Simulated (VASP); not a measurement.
# Pd in VASP: notebook, part 2 of 2

VASP 6.6.1.

## Step 4: Relaxation of cell and atoms, PBE

Contents of INCAR:

```
SYSTEM = Pd
PREC = Accurate ; ENCUT = 500
EDIFF = 1E-7 ; ISMEAR = -1
SIGMA = 0.1 ; LREAL = .False.
LASPH = .True. ; NELM = 120
ALGO = Normal ; ISIF = 3
LWAVE = .False. ; LCHARG = .False.
GGA = PE ; IBRION = 2
NSW = 80 ; EDIFFG = -0.01
GGA_COMPAT = .False. ; NELMIN = 4
```

Contents of KPOINTS:

```
regular mesh
0
Gamma
  14 14 14
  0 0 0
```

Contents of POSCAR:

```
Pd
1.0
    0.0000000000      1.9449000000      1.9449000000
    1.9449000000      0.0000000000      1.9449000000
    1.9449000000      1.9449000000      0.0000000000
Pd
1
Direct
    0.0000000000      0.0000000000      0.0000000000
```

Potentials or basis: VASP PAW PBE potentials, release 64 (Pd).

Command:

```console
$ cat potpaw_PBE.64/Pd/POTCAR > POTCAR
$ mpirun -np 1 vasp_std > vasp.out
```

OUTCAR:

```text
SYSTEM = Pd
   PREC = Accurate
   ENCUT = 500
   EDIFF = 1E-7
   ISMEAR = -1
   LREAL = .False.
   LASPH = .True.
   NELM = 120
   ISIF = 3
   GGA = PE
   IBRION = 2
   NSW = 80
   EDIFFG = -0.01
   NELMIN = 4

 ion  position               nearest neighbor table
   1  0.000  0.000  0.000-

  LATTYP: Found a face centered cubic cell.
 ALAT       =     3.8898000000

  Lattice vectors:

 A1 = (   0.0000000000,   1.9449000000,   1.9449000000)
 A2 = (   1.9449000000,   0.0000000000,   1.9449000000)
 A3 = (   1.9449000000,   1.9449000000,   0.0000000000)

Analysis of symmetry for initial positions (statically):
=====================================================================
 Subroutine PRICEL returns:
 Original cell was already a primitive cell.

 Routine SETGRP: Setting up the symmetry group for a
 face centered cubic supercell.

 Subroutine GETGRP returns: Found 48 space group operations
 (whereof 48 operations were pure point group operations)
 out of a pool of 48 trial point group operations.

The static configuration has the point symmetry O_h .

Analysis of symmetry for dynamics (positions and initial velocities):
=====================================================================
 Subroutine PRICEL returns:
 Original cell was already a primitive cell.

 Routine SETGRP: Setting up the symmetry group for a
 face centered cubic supercell.

 Subroutine GETGRP returns: Found 48 space group operations
 (whereof 48 operations were pure point group operations)
 out of a pool of 48 trial point group operations.

The dynamic configuration has the point symmetry O_h .

 Subroutine INISYM returns: Found 48 space group operations
 (whereof 48 operations are pure point group operations),
 and found     1 'primitive' translations

----------------------------------------------------------------------------------------

                                     Primitive cell
[... 125 lines left out ...]
   NGX =  9   NGY =  9   NGZ =  9

--------------------------------------- Ionic step        1  -------------------------------------------

 number of electron      10.0000000 magnetization

 Free energy of the ion-electron system (eV)
  ---------------------------------------------------
  ext. energy  EPLUGINS =         0.00000000
  ---------------------------------------------------
  free energy    TOTEN  =        -5.23428617 eV

  energy without entropy =       -5.16491229  energy(sigma->0) =       -5.19959923

------------------------ aborting loop because EDIFF is reached ----------------------------------------

  FORCE on cell =-STRESS in cart. coord.  units (eV):
  Direction    XX          YY          ZZ          XY          YZ          ZX
  --------------------------------------------------------------------------------------
  -------------------------------------------------------------------------------------
  Total        0.7220372      0.7220372      0.7220372     -0.0000000     -0.0000000      0.0000000
  in kB       78.6227718     78.6227718     78.6227718     -0.0000000     -0.0000000      0.0000000
  external PRESSURE =      78.6227718 kB  Pullay stress =       0.0000000 kB
[... 57 lines left out ...]
--------------------------------------- Ionic step        3  -------------------------------------------

 number of electron       9.9999995 magnetization

 Free energy of the ion-electron system (eV)
  ---------------------------------------------------
  ext. energy  EPLUGINS =         0.00000000
  ---------------------------------------------------
  free energy    TOTEN  =        -5.24918086 eV

  energy without entropy =       -5.17759109  energy(sigma->0) =       -5.21338597

 E-fermi :   9.1372     XC(G=0): -12.9338

 val. band max:        9.1278683271   @ k =   0.3571   0.2143   0.0714
 cond. band min:       9.1434498181   @ k =  -0.4286   0.3571   0.0714
 fundamental gap:      0.0155814910
 Fermi energy:         9.1372352175

 k-point     1 :       0.0000    0.0000    0.0000
  band No.  band energies     occupation
      1       2.2840      2.00000
      2       6.4553      2.00000
      3       6.4553      2.00000
      4       6.4553      2.00000
      5       7.9595      1.99998
      6       7.9595      1.99998
      7      26.2810      0.00000
      8      30.8253      0.00000
      9      30.8253      0.00000
[... 265 lines left out ...]
 k-point    24 :       0.2857    0.1429    0.0000
  band No.  band energies     occupation
      1       4.3280      2.00000
      2       5.7405      2.00000
      3       6.7423      2.00000
      4       7.1346      2.00000
      5       8.1149      1.99993
      6       8.4940      1.99679
      7      24.1358      0.00000
      8      27.5259      0.00000
      9      28.4718      0.00000

 [... further k-points ...]

------------------------ aborting loop because EDIFF is reached ----------------------------------------

  FORCE on cell =-STRESS in cart. coord.  units (eV):
  Direction    XX          YY          ZZ          XY          YZ          ZX
  --------------------------------------------------------------------------------------
  -------------------------------------------------------------------------------------
  Total       -0.0075923     -0.0075923     -0.0075923      0.0000000      0.0000000     -0.0000000
  in kB       -0.7919606     -0.7919606     -0.7919606      0.0000000      0.0000000     -0.0000000
  external PRESSURE =      -0.7919606 kB  Pullay stress =       0.0000000 kB
[... 16 lines left out ...]
  FREE ENERGIE OF THE ION-ELECTRON SYSTEM (eV)
  ---------------------------------------------------
  free  energy   TOTEN  =        -5.2491808589 eV

  energy  without entropy=       -5.1775910876  energy(sigma->0) =       -5.21338597

 reached required accuracy - stopping structural energy minimisation
```

OSZICAR:

```text
N       E                     dE             d eps       ncg     rms          rms(c)
DAV:   1     0.381058810210E+02    0.38106E+02   -0.52854E+03  1888   0.101E+03
DAV:   2    -0.515008711243E+01   -0.43256E+02   -0.41987E+02  1998   0.194E+02
DAV:   3    -0.551840412978E+01   -0.36832E+00   -0.36653E+00  2203   0.207E+01
DAV:   4    -0.552021416455E+01   -0.18100E-02   -0.18099E-02  2198   0.133E+00
[... 23 lines left out ...]
DAV:   3    -0.524835986188E+01    0.67556E-03   -0.76789E-03  2049   0.807E-01    0.510E-01
DAV:   4    -0.524918467059E+01   -0.82481E-03   -0.52856E-03  2104   0.620E-01    0.648E-02
DAV:   5    -0.524917478909E+01    0.98815E-05   -0.32245E-05  1972   0.580E-02    0.345E-02
DAV:   6    -0.524918077953E+01   -0.59904E-05   -0.33075E-06  2215   0.183E-02    0.860E-04
DAV:   7    -0.524918085891E+01   -0.79377E-07   -0.48280E-08  1894   0.182E-03
   3 F= -.52491809E+01 E0= -.52133860E+01  d E =-.148947E-01
```

Wall time 30 s (1 thread of Intel Xeon (Emerald Rapids), shared host); peak memory 0.14 GiB.

Results:

```
Free energy                           : -5.2492 eV
Relaxed volume                        : 15.36 Å³/atom
Relaxed cell                          : a = 2.790 Å, b = 2.790 Å, c = 2.790 Å, α = 60.00°, β = 60.00°, γ = 60.00°
Space group after relaxing (to 0.1 Å) : Fm-3m (No. 225)
Energy gained by relaxing             : 14.9 meV/atom
Ionic steps                           : 3
Pressure after relaxing               : -0.1 GPa
Band gap on the k mesh                : zero (bands 5 and 6 overlap by 1.49 eV)
```

The path:
| step | energy change (eV) | largest force (eV/Å) | pressure (GPa) | volume (Å³) |
| --- | --- | --- | --- | --- |
| 1 | 0.0000 | 0.0000 | 7.86 | 14.71 |
| 2 | 0.0120 | 0.0000 | -8.43 | 16.31 |
| 3 | -0.0149 | 0.0000 | -0.08 | 15.36 |

Final structure:
```yaml
crystal:
  lattice:
    - [0.00000, 1.97296, 1.97296]
    - [1.97296, 0.00000, 1.97296]
    - [1.97296, 1.97296, 0.00000]
  atoms:
    - { symbol: Pd, position: [0.00000, 0.00000, 0.00000] }
```

## Step 5: Single point, PBE (13.53 Å³/atom)

Contents of INCAR:

```
SYSTEM = Pd
  PREC = Accurate
  ENCUT = 500
  EDIFF = 1E-6
  ISMEAR = -1
  SIGMA = 0.1
  LREAL = .False.
  LASPH = .True.
  NELM = 120
  ALGO = Normal
  ISIF = 2
  LWAVE = .False.
  LCHARG = .False.
  GGA = PE
  NBANDS = 11
  GGA_COMPAT = .False.
```

Contents of KPOINTS:

```
Automatic mesh
0
Gamma
  22 22 22
  0 0 0
```

Contents of POSCAR:

```
Pd
1.0
    0.0000000000      1.8911482461      1.8911482461
    1.8911482461      0.0000000000      1.8911482461
    1.8911482461      1.8911482461      0.0000000000
Pd
1
Direct
    0.0000000000      0.0000000000      0.0000000000
```

Command:

```console
$ cat potpaw_PBE.64/Pd/POTCAR > POTCAR
$ mpirun -np 1 vasp_std > vasp.out
```

Run time: 46 s. Hardware: 1 thread of Intel Xeon 8481C, shared host; peak memory 0.16 GiB.

The run converged. Its results:

```
Free energy            : -5.1070 eV
Pressure               : 29.5 GPa
Band gap on the k mesh : zero (bands 5 and 6 overlap by 1.85 eV)
```

Levels at points of the mesh, in eV from the Fermi level:
```tsv
k point	band 1	band 2	band 3	band 4	band 5	band 6	band 7	band 8	band 9	band 10
(0.00, 0.00, 0.00)	-7.86	-3.29	-3.29	-3.29	-1.44	-1.44	17.16	22.44	22.44	22.44
(0.50, 0.00, 0.00)	-6.04	-3.35	-3.35	-0.05	-0.05	0.79	8.03	16.55	21.92	21.92
(0.50, 0.50, 0.00)	-6.21	-5.88	-0.08	0.32	0.32	3.32	11.69	13.66	13.66	22.84
```

Caveat: the cell stands under pressure.

## Step 6: Summary

| task | level | spin | cell | k mesh | cutoff (eV) | smearing | grid for exact exchange (PRECFOCK) | share of exact exchange | gap on the mesh (eV) | pressure (GPa) | moment (μB) |
| --- | --- | --- | --- | --- | --- | --- | --- | --- | --- | --- | --- |
| single point | PBE | collinear | a = 2.792, b = 2.792, c = 3.935 Å, 2 atoms, atomic positions A | 18 × 18 × 13 | 520 | fermi-dirac 0.05 eV | - | - | none | -0.4 | 0.00 |
| single point | PBE0 | collinear | a = 2.791 Å, angles 60.0°, 1 atom, atomic positions B | 7 × 7 × 7 | 400 | fermi-dirac 0.1 eV | Normal | 0.25 | none | -5.2 | 0.04 |
| relaxation of cell and atoms | PBE | off | relaxed from a = 2.751 Å, angles 60.0°, 1 atom, atomic positions B | 14 × 14 × 14 | 500 | fermi-dirac 0.1 eV | - | - | none | -0.1 | - |
| single point | PBE | off | a = 2.674 Å, angles 60.0°, 1 atom, atomic positions B | 22 × 22 × 22 | 500 | fermi-dirac 0.1 eV | - | - | none | 29.5 | - |

Alike in all rows: potentials or basis VASP PAW PBE potentials, release 64 (Pd).

Caveats: some runs use coarse meshes; the PAW data sets were made with another functional, which shifts forces and pressure a little (at least some runs); the cell stands under pressure (at least some runs).

Total energies depend on the potentials used, so only differences within one code and one set of settings carry meaning.

The gap in the log of VASP goes by the Fermi energy; the results here count the filled bands.